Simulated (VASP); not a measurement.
# AlN (F-43m) in VASP: notebook, part 2 of 2

VASP 6.6.1. The steps go on from the part before.

**3. Single point, PBE**

Input file INCAR:

```
PREC = Accurate
ENCUT = 600
EDIFF = 1E-6
ISMEAR = 0
SIGMA = 0.02
LREAL = F
LASPH = T
NELM = 120
ALGO = Normal
ISIF = 2
LWAVE = F
LCHARG = F
GGA = PE
NBANDS = 16
GGA_COMPAT = F
```

Input file KPOINTS:

```
regular mesh
0
Gamma
  8 6 8
```

Input file POSCAR:

```
AlN
1.0
    3.1130547566      0.0000000000      0.0000000000
    0.0000000000      4.4025242245      0.0000000000
    0.0000000000      0.0000000000      3.1130547566
Al N
2 2
Direct
    0.0000000000      0.0000000000      0.0000058500
    0.5000000000      0.5000000000      0.5000058500
    0.5000000000      0.2500000000      0.0000058500
    0.0000000000      0.7500000000      0.5000058500
```

Potentials or basis: VASP PAW PBE potentials, release 64 (Al, N).

On the command line:

```bash
$ cat potpaw_PBE.64/Al/POTCAR potpaw_PBE.64/N/POTCAR > POTCAR
$ mpirun -np 1 vasp_std > vasp.out
```

OUTCAR:

```text
PREC = Accurate
   ENCUT = 600
   EDIFF = 1E-6
   ISMEAR = 0
   LREAL = F
   LASPH = T
   NELM = 120
   ISIF = 2
   GGA = PE

 ion  position               nearest neighbor table
   1  0.000  0.000  0.000-   3 1.91   4 1.91   4 1.91   3 1.91   2 3.11   2 3.11   2 3.11   2 3.11
                             2 3.11   2 3.11   2 3.11   2 3.11
   2  0.500  0.500  0.500-   3 1.91   4 1.91   3 1.91   4 1.91   1 3.11   1 3.11   1 3.11   1 3.11
                             1 3.11   1 3.11   1 3.11   1 3.11
   3  0.500  0.250  0.000-   1 1.91   2 1.91   2 1.91   1 1.91
   4  0.000  0.750  0.500-   1 1.91   2 1.91   1 1.91   2 1.91

  LATTYP: Found a simple tetragonal cell.
 ALAT       =     3.1130547566
 C/A-ratio  =     1.4142135519

  Lattice vectors:

 A1 = (  -3.1130547566,   0.0000000000,   0.0000000000)
 A2 = (   0.0000000000,   0.0000000000,   3.1130547566)
 A3 = (   0.0000000000,   4.4025242245,   0.0000000000)

Analysis of symmetry for initial positions (statically):
=====================================================================
 Subroutine PRICEL returns following result:

  LATTYP: Found a face centered cubic cell.
 ALAT       =     4.4025242408

  Lattice vectors:

 A1 = (  -1.5565273783,   2.2012621123,   1.5565273783)
 A2 = (   0.0000000000,   0.0000000000,   3.1130547566)
 A3 = (   1.5565273783,   2.2012621122,   1.5565273783)

   2 primitive cells build up your supercell.

 Routine SETGRP: Setting up the symmetry group for a
 simple tetragonal supercell.

 Subroutine GETGRP returns: Found  8 space group operations
 (whereof  4 operations were pure point group operations)
 out of a pool of 16 trial point group operations.

The static configuration has the point symmetry     .
 The point group associated with its full space group is D_2d.

Analysis of symmetry for dynamics (positions and initial velocities):
=====================================================================
 Subroutine PRICEL returns following result:

  LATTYP: Found a face centered cubic cell.
 ALAT       =     4.4025242408

  Lattice vectors:

 A1 = (  -1.5565273783,   2.2012621123,   1.5565273783)
 A2 = (   0.0000000000,   0.0000000000,   3.1130547566)
 A3 = (   1.5565273783,   2.2012621122,   1.5565273783)

   2 primitive cells build up your supercell.

 Routine SETGRP: Setting up the symmetry group for a
 simple tetragonal supercell.

 Subroutine GETGRP returns: Found  8 space group operations
 (whereof  4 operations were pure point group operations)
 out of a pool of 16 trial point group operations.

The dynamic configuration has the point symmetry D_2d.
 The point group associated with its full space group is D_2d.

 Subroutine INISYM returns: Found  8 space group operations
 (whereof  4 operations are pure point group operations),
 and found     2 'primitive' translations

----------------------------------------------------------------------------------------

                                     Primitive cell

  volume of cell :      21.3327

  direct lattice vectors                    reciprocal lattice vectors
    -1.556527378  2.201262112  1.556527378    -0.321227886  0.227142419  0.000000000
     0.000000000  0.000000000  3.113054757    -0.000000000 -0.227142419  0.321227886
     1.556527378  2.201262112  1.556527378     0.321227886  0.227142419 -0.000000000

  length of vectors
[... 34 lines left out ...]

 Found     60 irreducible k-points:

 Following reciprocal coordinates:
            Coordinates               Weight
  0.000000  0.000000  0.000000      1.000000
  0.125000  0.000000  0.000000      4.000000
  0.250000  0.000000  0.000000      4.000000
  0.375000  0.000000  0.000000      4.000000
  0.500000  0.000000  0.000000      2.000000
  0.000000  0.166667  0.000000      2.000000
[... 16 lines left out ...]
  0.375000  0.000000  0.125000      8.000000
  0.500000  0.000000  0.125000      4.000000
 [... further k-points ...]
   k-points           NKPTS =     60   k-points in BZ     NKDIM =     60   number of bands    NBANDS=     16
   number of dos      NEDOS =    301   number of ions     NIONS =      4
   total plane-waves  NPLWV =  28224
   dimension x,y,z NGX =    28 NGY =   36 NGZ =   28
   dimension x,y,z NGXF=    56 NGYF=   72 NGZF=   56
   ions per type =               2   2
   NGX,Y,Z   is equivalent  to a cutoff of  14.95, 13.59, 14.95 a.u.
   NGXF,Y,Z  is equivalent  to a cutoff of  29.91, 27.19, 29.91 a.u.
 SYSTEM =  unknown system
   PREC   = accura    normal or accurate (medium, high low for compatibility)
   ISTART =      0    job   : 0-new  1-cont  2-samecut
   ICHARG =      2    charge: 1-file 2-atom 10-const
   ISPIN  =      1    spin polarized calculation?
   LNONCOLLINEAR =      F non collinear calculations
   LSORBIT =      F    spin-orbit coupling
   LASPH  =      T    aspherical Exc in radial PAW
   ENCUT  =  600.0 eV  44.10 Ry    6.64 a.u.   6.22  8.79  6.22*2*pi/ulx,y,z
   NELM   =    120;   NELMIN=  2; NELMDL= -5     # of ELM steps
   EDIFF  = 0.1E-05   stopping-criterion for ELM
   LREAL  =      F    real-space projection
   EDIFFG = 0.1E-04   stopping-criterion for IOM
   NSW    =      0    number of steps for IOM
   IBRION =     -1    ionic relax: 0-MD 1-quasi-New 2-CG
   NFREE  =      0    steps in history (QN), initial steepest desc. (CG)
   ISIF   =      2    stress and relaxation
   ISYM   =      2    0-nonsym 1-usesym 2-fastsym
   POTIM  = 0.5000    time-step for ionic-motion
   TEBEG  =    0.0;   TEEND  =   0.0 temperature during run
   PSTRESS=    0.0 pullay stress
   NELECT =      16.0000    total number of electrons
   NUPDOWN=      -1.0000    fix difference up-down
   EMIN   =  10.00;   EMAX   =-10.00  energy-range for DOS
   EFERMI =   0.00;   METHOD = LEGACY
   ISMEAR =     0;   SIGMA  =   0.02  broadening in eV -4-tet -1-fermi 0-gaus
   EFERMI_NEDOS =   21; number of points for ismear=-14 and -15
   IALGO  =     38    algorithm
   IMIX   =      4    mixing-type and parameters
     AMIX     =   0.40;   BMIX     =  1.00
     AMIX_MAG =   1.60;   BMIX_MAG =  1.00
  volume/ion in A,a.u.               =      10.67        71.98
  Fermi-wavevector in a.u.,A,eV,Ry     =   1.180565  2.230943 18.962884  1.393733
  Thomas-Fermi vector in A             =   2.316855
   LORBIT       =      0    0 simple, 1 ext, 2 COOP (PROOUT), +10 PAW based schemes
   GGA     = PE    functional components
   LHFCALC =     F    Hartree Fock is set to
   AEXX    =    0.0000 exact exchange contribution
   IVDW    =     0    specifies the selected vdW correction
   LEPSILON=     F    determine dielectric tensor
   LRPA    =     F    only Hartree local field effects (RPA)
 non-spin polarized calculation
 Gauss-broadening in eV      SIGMA  =   0.02
  energy-cutoff  :      600.00
  volume of cell :       42.67
 maximum number of plane-waves:      1449
 NGX is ok and might be reduce to    28

 number of electron      15.9999998 magnetization

 Free energy of the ion-electron system (eV)
  ---------------------------------------------------
  ext. energy  EPLUGINS =         0.00000000
  ---------------------------------------------------
  free energy    TOTEN  =       -29.69781151 eV

  energy without entropy =      -29.69781151  energy(sigma->0) =      -29.69781151

 E-fermi :   5.8521     XC(G=0): -10.8311

 val. band max:        5.7486431016   @ k =   0.0000   0.0000   0.0000
 cond. band min:       9.0545670566   @ k =   0.5000   0.0000   0.5000
 fundamental gap:      3.3059239550
 Fermi energy:         5.8520829675

 k-point     1 :       0.0000    0.0000    0.0000
  band No.  band energies     occupation
      1      -9.0970      2.00000
      2      -6.5047      2.00000
      3       0.9176      2.00000
      4       4.0000      2.00000
      5       4.0000      2.00000
      6       5.7486      2.00000
[... 433 lines left out ...]
      3       1.4807      2.00000
      4       1.4807      2.00000
      5       3.4017      2.00000
      6       3.4017      2.00000
[... 8 lines left out ...]
     15      18.6946      0.00000
     16      18.6946      0.00000

 [... further k-points ...]
[... 5 lines left out ...]
  --------------------------------------------------------------------------------------
  -------------------------------------------------------------------------------------
  Total       -0.0787870     -0.0797054     -0.0787870      0.0000000     -0.0000000      0.0000000
  in kB       -2.9586243     -2.9931131     -2.9586243      0.0000000     -0.0000000      0.0000000
  external PRESSURE =      -2.9701206 kB  Pullay stress =       0.0000000 kB

 VOLUME and BASIS-vectors are now :
 -----------------------------------------------------------------------------
  energy-cutoff  :      600.00
  volume of cell :       42.67
      direct lattice vectors                 reciprocal lattice vectors
     3.113054757  0.000000000  0.000000000     0.321227886  0.000000000  0.000000000
     0.000000000  4.402524224  0.000000000     0.000000000  0.227142419  0.000000000
     0.000000000  0.000000000  3.113054757     0.000000000  0.000000000  0.321227886

 POSITION                                       TOTAL-FORCE (eV/Angst)
 -----------------------------------------------------------------------------------
      0.00000      0.00000      0.00002         0.000000      0.000000     -0.000000
      1.55653      2.20126      1.55655         0.000000      0.000000     -0.000000
      1.55653      1.10063      0.00002        -0.000000     -0.000000      0.000000
      0.00000      3.30189      1.55655        -0.000000     -0.000000      0.000000
 -----------------------------------------------------------------------------------
    total drift:                                0.000000     -0.000000     -0.012378

  FREE ENERGIE OF THE ION-ELECTRON SYSTEM (eV)
  ---------------------------------------------------
  free  energy   TOTEN  =       -29.6978115065 eV

  energy  without entropy=      -29.6978115065  energy(sigma->0) =      -29.69781151
```

OSZICAR:

```text
N       E                     dE             d eps       ncg     rms          rms(c)
DAV:   1     0.461767456989E+02    0.46177E+02   -0.77024E+03  1936   0.977E+02
DAV:   2    -0.303431555817E+02   -0.76520E+02   -0.70235E+02  2720   0.208E+02
DAV:   3    -0.343443090300E+02   -0.40012E+01   -0.39890E+01  2432   0.500E+01
DAV:   4    -0.343710363976E+02   -0.26727E-01   -0.26725E-01  2336   0.433E+00
DAV:   5    -0.343714103607E+02   -0.37396E-03   -0.37396E-03  2368   0.502E-01    0.120E+01
DAV:   6    -0.296794824149E+02    0.46919E+01   -0.10721E+01  2384   0.248E+01    0.407E+00
DAV:   7    -0.297123718910E+02   -0.32889E-01   -0.69269E-01  1936   0.590E+00    0.289E+00
DAV:   8    -0.297029501907E+02    0.94217E-02   -0.68021E-02  2000   0.251E+00    0.642E-01
DAV:   9    -0.296973863838E+02    0.55638E-02   -0.12397E-02  2488   0.888E-01    0.255E-01
DAV:  10    -0.296979186021E+02   -0.53222E-03   -0.23350E-03  2072   0.315E-01    0.146E-01
DAV:  11    -0.296978103372E+02    0.10826E-03   -0.22587E-04  2232   0.120E-01    0.341E-02
DAV:  12    -0.296978118571E+02   -0.15199E-05   -0.13482E-05  2344   0.289E-02    0.748E-03
DAV:  13    -0.296978115065E+02    0.35061E-06   -0.37959E-06  2304   0.160E-02
   1 F= -.29697812E+02 E0= -.29697812E+02  d E =-.265376E-15
```

It took 31 s on 1 thread of Intel Xeon (Emerald Rapids), shared host; peak memory 0.19 GiB.

What came out:

- Free energy: -29.6978 eV
- Pressure: -0.3 GPa
- Band gap on the k mesh: 3.31 eV

A k mesh can miss the band edges.
